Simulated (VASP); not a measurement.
# Sn4Ge3 (R3m) in VASP: single point with PBE

Aim: the single point of Sn4Ge3 with PBE.

Program: VASP 6.6.1. These are calculated values, not measurements. Logs are shortened: lines on timing, memory, paths and dates and some standing lists are left out, and cuts for length are marked.

## (1) The cell of the first run

The structure is trigonal, space group R3m (No. 160). The conventional cell has a = 7.655 Å, b = 7.655 Å, c = 10.949 Å, α = 90.00°, β = 90.00°, γ = 120.00°. Within 3.8 Å of Sn (site symmetry m) lie 4 Ge at 2.91 to 2.99 Å and 3 Sn at 3.12 to 3.68 Å. Sn (site symmetry 3m) has 6 Ge at 2.93 to 2.95 Å and 9 Sn at 3.68 to 3.99 Å within 4.0 Å. Within 3.8 Å of Ge (site symmetry m) lie 6 Sn at 2.91 to 2.99 Å and 2 Ge at 3.10 Å.

The cell was generated, and may not be a known phase.

## (2) Single point, PBE

INCAR

```
SYSTEM = Sn4Ge3
ALGO = Normal
EDIFF = 1E-6
ENCUT = 500
GGA = PE
GGA_COMPAT = .FALSE.
ISIF = 2
ISMEAR = 0
LASPH = .TRUE.
LCHARG = .FALSE.
LREAL = .FALSE.
LWAVE = .FALSE.
NBANDS = 58
NELM = 120
PREC = Accurate
SIGMA = 0.2
```

KPOINTS

```
k-points
0
G
  3 3 3
  0 0 0
```

POSCAR

```
Sn4Ge3
1.0
    3.8276779162      2.2099108753      3.6498257573
   -3.8276779162      2.2099108753      3.6498257573
    0.0000000000     -4.4198217506      3.6498257573
Sn Ge
4 3
Direct
    0.9464316774      0.5384745854      0.9464316774
    0.9464316774      0.9464316774      0.5384745854
    0.5384745854      0.9464316774      0.9464316774
    0.3803164884      0.3803164884      0.3803164884
    0.4573780498      0.8618880619      0.4573780498
    0.4573780498      0.4573780498      0.8618880619
    0.8618880619      0.4573780498      0.4573780498
```

Potentials or basis: VASP PAW PBE potentials, release 64 (Sn_d, Ge_d).

Run with:

```
$ cat potpaw_PBE.64/Sn_d/POTCAR potpaw_PBE.64/Ge_d/POTCAR > POTCAR
$ mpirun -np 1 vasp_std > vasp.out
```

OUTCAR:

```text
SYSTEM = Sn4Ge3
   EDIFF = 1E-6
   ENCUT = 500
   GGA = PE
   ISIF = 2
   ISMEAR = 0
   LASPH = .TRUE.
   LREAL = .FALSE.
   NELM = 120
   PREC = Accurate

 ion  position               nearest neighbor table
   1  0.946  0.538  0.946-   6 2.91   7 2.91   6 2.99   7 2.99   3 3.12   2 3.12   4 3.68
   2  0.946  0.946  0.538-   5 2.91   7 2.91   5 2.99   7 2.99   1 3.12   3 3.12   4 3.68
   3  0.538  0.946  0.946-   6 2.91   5 2.91   6 2.99   5 2.99   1 3.12   2 3.12   4 3.68
   4  0.380  0.380  0.380-   5 2.93   7 2.93   6 2.93   5 2.95   7 2.95   6 2.95   1 3.68   3 3.68
                             2 3.68
   5  0.457  0.862  0.457-   2 2.91   3 2.91   4 2.93   4 2.95   2 2.99   3 2.99
   6  0.457  0.457  0.862-   3 2.91   1 2.91   4 2.93   4 2.95   3 2.99   1 2.99
   7  0.862  0.457  0.457-   2 2.91   1 2.91   4 2.93   4 2.95   2 2.99   1 2.99

  LATTYP: Found a trigonal (rhomboedric) cell.
 ALAT       =     5.7320199202
 COS(alpha) =     0.1081632043

  Lattice vectors:

 A1 = (   3.8276779162,   2.2099108753,   3.6498257573)
 A2 = (  -3.8276779162,   2.2099108753,   3.6498257573)
 A3 = (   0.0000000000,  -4.4198217506,   3.6498257573)

Analysis of symmetry for initial positions (statically):
=====================================================================
 Subroutine PRICEL returns:
 Original cell was already a primitive cell.

 Routine SETGRP: Setting up the symmetry group for a
 trigonal (rhombohedral) supercell.

 Subroutine GETGRP returns: Found  6 space group operations
 (whereof  6 operations were pure point group operations)
 out of a pool of 12 trial point group operations.

The static configuration has the point symmetry C_3v.

Analysis of symmetry for dynamics (positions and initial velocities):
=====================================================================
 Subroutine PRICEL returns:
 Original cell was already a primitive cell.

 Routine SETGRP: Setting up the symmetry group for a
 trigonal (rhombohedral) supercell.

 Subroutine GETGRP returns: Found  6 space group operations
 (whereof  6 operations were pure point group operations)
 out of a pool of 12 trial point group operations.

The dynamic configuration has the point symmetry C_3v.

 Subroutine INISYM returns: Found  6 space group operations
 (whereof  6 operations are pure point group operations),
 and found     1 'primitive' translations

----------------------------------------------------------------------------------------

                                     Primitive cell

  volume of cell :     185.2395

  direct lattice vectors                    reciprocal lattice vectors
     3.827677916  2.209910875  3.649825757     0.130627501  0.075417823  0.091328561
    -3.827677916  2.209910875  3.649825757    -0.130627501  0.075417823  0.091328561
     0.000000000 -4.419821751  3.649825757     0.000000000 -0.150835645  0.091328561

  length of vectors
     5.732019920  5.732019920  5.732019920     0.176330082  0.176330082  0.176330082

  position of ions in fractional coordinates (direct lattice)
     0.946431677  0.538474585  0.946431677
     0.946431677  0.946431677  0.538474585
     0.538474585  0.946431677  0.946431677
     0.380316488  0.380316488  0.380316488
     0.457378050  0.861888062  0.457378050
     0.457378050  0.457378050  0.861888062
     0.861888062  0.457378050  0.457378050

  ion indices of the primitive-cell ions
   primitive index   ion index
                 1           1
                 2           2
                 3           3
                 4           4
                 5           5
                 6           6
                 7           7

----------------------------------------------------------------------------------------

 KPOINTS: k-points

Automatic generation of k-mesh.
 Grid dimensions read from file:
 generate k-points for:    3    3    3

 Generating k-lattice:

  Cartesian coordinates                     Fractional coordinates (reciprocal lattice)
     0.043542500  0.025139274  0.030442854     0.333333333  0.000000000  0.000000000
    -0.043542500  0.025139274  0.030442854     0.000000000  0.333333333  0.000000000
     0.000000000 -0.050278548  0.030442854     0.000000000  0.000000000  0.333333333

  Length of vectors
     0.058776694  0.058776694  0.058776694

  Shift w.r.t. Gamma in fractional coordinates (k-lattice)
     0.000000000  0.000000000  0.000000000

 Subroutine IBZKPT returns following result:
 ===========================================

 Found      6 irreducible k-points:

 Following reciprocal coordinates:
            Coordinates               Weight
  0.000000  0.000000  0.000000      1.000000
  0.333333  0.000000 -0.000000      6.000000
  0.333333  0.333333 -0.000000      6.000000
 -0.333333  0.333333  0.000000      6.000000
  0.333333  0.333333  0.333333      2.000000
 -0.333333  0.333333  0.333333      6.000000
   k-points           NKPTS =      6   k-points in BZ     NKDIM =      6   number of bands    NBANDS=     58
   number of dos      NEDOS =    301   number of ions     NIONS =      7
   total plane-waves  NPLWV =  74088
   dimension x,y,z NGX =    42 NGY =   42 NGZ =   42
   dimension x,y,z NGXF=    84 NGYF=   84 NGZF=   84
   ions per type =               4   3
   NGX,Y,Z   is equivalent  to a cutoff of  12.18, 12.18, 12.18 a.u.
   NGXF,Y,Z  is equivalent  to a cutoff of  24.36, 24.36, 24.36 a.u.
 SYSTEM =  Sn4Ge3
   PREC   = accura    normal or accurate (medium, high low for compatibility)
   ISTART =      0    job   : 0-new  1-cont  2-samecut
   ICHARG =      2    charge: 1-file 2-atom 10-const
   ISPIN  =      1    spin polarized calculation?
   LNONCOLLINEAR =      F non collinear calculations
   LSORBIT =      F    spin-orbit coupling
   LASPH  =      T    aspherical Exc in radial PAW
   ENCUT  =  500.0 eV  36.75 Ry    6.06 a.u.  10.45 10.45 10.45*2*pi/ulx,y,z
   NELM   =    120;   NELMIN=  2; NELMDL= -5     # of ELM steps
   EDIFF  = 0.1E-05   stopping-criterion for ELM
   LREAL  =      F    real-space projection
   EDIFFG = 0.1E-04   stopping-criterion for IOM
   NSW    =      0    number of steps for IOM
   IBRION =     -1    ionic relax: 0-MD 1-quasi-New 2-CG
   NFREE  =      0    steps in history (QN), initial steepest desc. (CG)
   ISIF   =      2    stress and relaxation
   ISYM   =      2    0-nonsym 1-usesym 2-fastsym
   POTIM  = 0.5000    time-step for ionic-motion
   TEBEG  =    0.0;   TEEND  =   0.0 temperature during run
   PSTRESS=    0.0 pullay stress
   NELECT =      98.0000    total number of electrons
   NUPDOWN=      -1.0000    fix difference up-down
   EMIN   =  10.00;   EMAX   =-10.00  energy-range for DOS
   EFERMI =   0.00;   METHOD = LEGACY
   ISMEAR =     0;   SIGMA  =   0.20  broadening in eV -4-tet -1-fermi 0-gaus
   EFERMI_NEDOS =   21; number of points for ismear=-14 and -15
   IALGO  =     38    algorithm
   IMIX   =      4    mixing-type and parameters
     AMIX     =   0.40;   BMIX     =  1.00
     AMIX_MAG =   1.60;   BMIX_MAG =  1.00
  volume/ion in A,a.u.               =      26.46       178.58
  Fermi-wavevector in a.u.,A,eV,Ry     =   1.324054  2.502099 23.852630  1.753119
  Thomas-Fermi vector in A             =   2.453617
   LORBIT       =      0    0 simple, 1 ext, 2 COOP (PROOUT), +10 PAW based schemes
   GGA     = PE    functional components
   LHFCALC =     F    Hartree Fock is set to
   AEXX    =    0.0000 exact exchange contribution
   IVDW    =     0    specifies the selected vdW correction
   LEPSILON=     F    determine dielectric tensor
   LRPA    =     F    only Hartree local field effects (RPA)
 non-spin polarized calculation
 Gauss-broadening in eV      SIGMA  =   0.20
  energy-cutoff  :      500.00
  volume of cell :      185.24
 maximum number of plane-waves:      4735
 NGX is ok and might be reduce to    42

 number of electron      98.0000025 magnetization

 Free energy of the ion-electron system (eV)
  ---------------------------------------------------
  ext. energy  EPLUGINS =         0.00000000
  ---------------------------------------------------
  free energy    TOTEN  =       -27.44036648 eV

  energy without entropy =      -27.33218494  energy(sigma->0) =      -27.38627571

 E-fermi :   6.3704     XC(G=0):  -9.9658

 val. band max:        6.2523191969   @ k =   0.3333   0.0000  -0.0000
 cond. band min:       6.3968908035   @ k =  -0.3333   0.3333   0.3333
 fundamental gap:      0.1445716066
 Fermi energy:         6.3704055105

 k-point     1 :       0.0000    0.0000    0.0000
  band No.  band energies     occupation
      1     -18.3446      2.00000
      2     -18.3443      2.00000
      3     -18.3443      2.00000
      4     -18.3277      2.00000
      5     -18.3186      2.00000
      6     -18.3186      2.00000
[... 50 lines left out ...]
     57       9.8943      0.00000
     58       9.8943      0.00000

 k-point     2 :       0.3333    0.0000   -0.0000
  band No.  band energies     occupation
      1     -18.3442      2.00000
      2     -18.3440      2.00000
      3     -18.3436      2.00000
      4     -18.3275      2.00000
      5     -18.3183      2.00000
      6     -18.3180      2.00000
[... 50 lines left out ...]
     57      10.7022      0.00000
     58      10.7529      0.00000

 k-point     3 :       0.3333    0.3333   -0.0000
  band No.  band energies     occupation
      1     -18.3443      2.00000
      2     -18.3435      2.00000
      3     -18.3432      2.00000
      4     -18.3273      2.00000
      5     -18.3177      2.00000
      6     -18.3175      2.00000
[... 50 lines left out ...]
     57      10.5888      0.00000
     58      10.9824      0.00000

 k-point     4 :      -0.3333    0.3333    0.0000
  band No.  band energies     occupation
      1     -18.3440      2.00000
      2     -18.3436      2.00000
      3     -18.3431      2.00000
      4     -18.3273      2.00000
      5     -18.3178      2.00000
      6     -18.3174      2.00000
[... 50 lines left out ...]
     57      10.7017      0.00000
     58      11.1330      0.00000

 k-point     5 :       0.3333    0.3333    0.3333
  band No.  band energies     occupation
      1     -18.3438      2.00000
      2     -18.3433      2.00000
      3     -18.3433      2.00000
      4     -18.3270      2.00000
      5     -18.3171      2.00000
      6     -18.3171      2.00000
[... 50 lines left out ...]
     57       9.8760      0.00000
     58      10.4648      0.00000

 k-point     6 :      -0.3333    0.3333    0.3333
  band No.  band energies     occupation
      1     -18.3439      2.00000
      2     -18.3431      2.00000
      3     -18.3430      2.00000
      4     -18.3271      2.00000
      5     -18.3171      2.00000
      6     -18.3170      2.00000
[... 50 lines left out ...]
     57       9.7926      0.00000
     58      10.5868      0.00000

------------------------ aborting loop because EDIFF is reached ----------------------------------------

  FORCE on cell =-STRESS in cart. coord.  units (eV):
  Direction    XX          YY          ZZ          XY          YZ          ZX
  --------------------------------------------------------------------------------------
  -------------------------------------------------------------------------------------
  Total        0.3264385      0.3264385      0.3317258      0.0000000      0.0000000      0.0000000
  in kB        2.8234392      2.8234392      2.8691705      0.0000000      0.0000000      0.0000000
  external PRESSURE =       2.8386830 kB  Pullay stress =       0.0000000 kB

 VOLUME and BASIS-vectors are now :
 -----------------------------------------------------------------------------
  energy-cutoff  :      500.00
  volume of cell :      185.24
      direct lattice vectors                 reciprocal lattice vectors
     3.827677916  2.209910875  3.649825757     0.130627501  0.075417823  0.091328561
    -3.827677916  2.209910875  3.649825757    -0.130627501  0.075417823  0.091328561
     0.000000000 -4.419821751  3.649825757     0.000000000 -0.150835645  0.091328561

 POSITION                                       TOTAL-FORCE (eV/Angst)
 -----------------------------------------------------------------------------------
      1.56153     -0.90155      8.87396        -0.028306      0.016342     -0.035950
      0.00000      1.80310      8.87396        -0.000000     -0.032685     -0.035950
     -1.56153     -0.90155      8.87396         0.028306      0.016342     -0.035950
      0.00000      0.00000      4.16427        -0.000000     -0.000000      0.036379
     -1.54833      0.89393      6.48444        -0.049418      0.028532      0.023824
      0.00000     -1.78786      6.48444        -0.000000     -0.057063      0.023824
      1.54833      0.89393      6.48444         0.049418      0.028532      0.023824
 -----------------------------------------------------------------------------------
    total drift:                                0.000000      0.000000     -0.000658

  FREE ENERGIE OF THE ION-ELECTRON SYSTEM (eV)
  ---------------------------------------------------
  free  energy   TOTEN  =       -27.4403664848 eV

  energy  without entropy=      -27.3321849422  energy(sigma->0) =      -27.38627571
```

Run time: 47 s. Hardware: 1 thread of Intel Xeon 8481C, shared host; peak memory 0.27 GiB.

Results:

```yaml
Free_energy: -27.4404 eV
Pressure: 0.3 GPa
Largest_force: 0.062 eV/Å
Band_gap_on_the_k_mesh: zero (bands 49 and 50 overlap by 0.90 eV)
```

Forces in eV/Å, atoms in the order of the input:
```
Sn  -0.028  0.016 -0.036
Sn   0.000 -0.033 -0.036
Sn   0.028  0.016 -0.036
Sn   0.000  0.000  0.036
Ge  -0.049  0.029  0.024
Ge   0.000 -0.057  0.024
Ge   0.049  0.029  0.024
```

Caveat: the k points lie up to 0.37 Å⁻¹ apart, too coarse for converged energies and pressures of a metal; spin-orbit coupling is left out, which moves the levels of the heavy elements.

The gap in the log of VASP goes by the Fermi energy; the results here count the filled bands.